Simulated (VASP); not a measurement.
Set up this calculation in VASP 6.6.1, as the native input.

```
Task                   : single point
Functional             : LDA
Potentials or basis    : VASP PAW LDA potentials, release 64 (Ir)
Cutoff                 : 520 eV
k mesh                 : 18 × 18 × 10
Occupations            : gaussian, width 0.15 eV
Spin                   : no spin polarisation
Dipole correction      : no
Further INCAR settings : ALGO = Normal; EDIFF = 1e-06; NBANDS = 16
```

The structure of Ir lies in POSCAR:

```
Ir
1.0
    2.6511000000      0.0000000000      0.0000000000
   -1.3255500000      2.2959199480      0.0000000000
    0.0000000000      0.0000000000      4.7371000000
Ir
2
Direct
    0.6666666667      0.3333333333      0.7500000000
    0.3333333333      0.6666666667      0.2500000000
```

This isn't the form of Ir at room conditions, which is fcc.

One way to write it, as run:

INCAR

```
SYSTEM = Ir
PREC     = Accurate       ! precision mode
ENCUT    = 520            ! plane-wave cutoff, eV
EDIFF    = 1E-6           ! SCF threshold, eV
ISMEAR   = 0              ! smearing method
SIGMA    = 0.15           ! smearing width, eV
LREAL    = .FALSE.        ! projectors in reciprocal space
LASPH    = .TRUE.         ! aspherical terms in the spheres
NELM     = 80             ! most SCF steps
ALGO     = Normal         ! electronic algorithm
ISIF     = 2              ! what is computed and relaxed
LWAVE    = .FALSE.        ! write WAVECAR
LCHARG   = .TRUE.         ! write CHGCAR
LELF     = .TRUE.         ! ELF
LVHAR    = .TRUE.       
NBANDS   = 16             ! bands
```

KPOINTS

```
regular mesh
0
G
  18 18 10
  0 0 0
```

Potentials or basis: VASP PAW LDA potentials, release 64 (Ir).

Launch:

```bash
$ cat potpaw_LDA.64/Ir/POTCAR > POTCAR
$ mpirun -np 1 vasp_std > vasp.out
```

It gave:

The pressure is -7.3 GPa. The band gap on the k mesh is zero (bands 9 and 10 overlap by 3.53 eV).

Caveat: the stress differs along the axes, from -31 to 4 GPa; spin-orbit coupling is left out, which moves the levels of the heavy elements.

It took 51 s on 1 thread of Intel(R) Xeon(R) 6975P-C (Granite Rapids) (shared host), peak memory 0.2 GiB.
